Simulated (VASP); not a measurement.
Input of a VASP 6.6.1 run:

INCAR

```
ALGO     = Normal         # electronic algorithm
DIPOL    = 0.5 0.5 0.338
EDIFF    = 1E-6           # SCF threshold, eV
ENCUT    = 520            # plane-wave cutoff, eV
GGA_COMPAT= F            
IDIPOL   = 3            
ISIF     = 2              # what is computed and relaxed
ISMEAR   = 0              # smearing method
LASPH    = T              # aspherical terms in the spheres
LCHARG   = F              # write CHGCAR
LDIPOL   = T            
LREAL    = F              # projectors in reciprocal space
LWAVE    = F              # write WAVECAR
NBANDS   = 28             # bands
NELM     = 120            # most SCF steps
NELMDL   = -8           
PREC     = Accurate       # precision mode
SIGMA    = 0.04           # smearing width, eV
```

KPOINTS

```
k-points
0
Gamma
  12 12 1
```

File POSCAR:

```
Ti2CO2
1.0
    2.9253116766      0.0000000000      0.0000000000
   -1.4626558383      2.5333942259      0.0000000000
    0.0000000000      0.0000000000     29.4000000000
O Ti C
2 2 1
Direct
    0.6666666667      0.3333333333      0.2631160060
    0.3333333333      0.6666666667      0.4138609280
    0.3333333333      0.6666666667      0.2943584044
    0.6666666667      0.3333333333      0.3822955867
    0.0000000000      0.0000000000      0.3384376110
```

Potentials or basis: VASP PAW LDA potentials, release 64 (O, Ti_sv, C).

Launch:

```sh
$ cat potpaw_LDA.64/O/POTCAR potpaw_LDA.64/Ti_sv/POTCAR potpaw_LDA.64/C/POTCAR > POTCAR
$ mpirun -np 1 vasp_std > vasp.out
```

(1) Estimate the largest force.

(2) What does it give for the band gap on the k mesh?

Answers

(1) 0.190 eV/Å.

(2) 0.09 eV (least direct gap 0.63 eV).

Cost: the LDA single point behind this (5 atoms in its input) took 3.6 min on one MPI rank of Intel Xeon (Emerald Rapids). The host was shared with other jobs, which can slow a run.
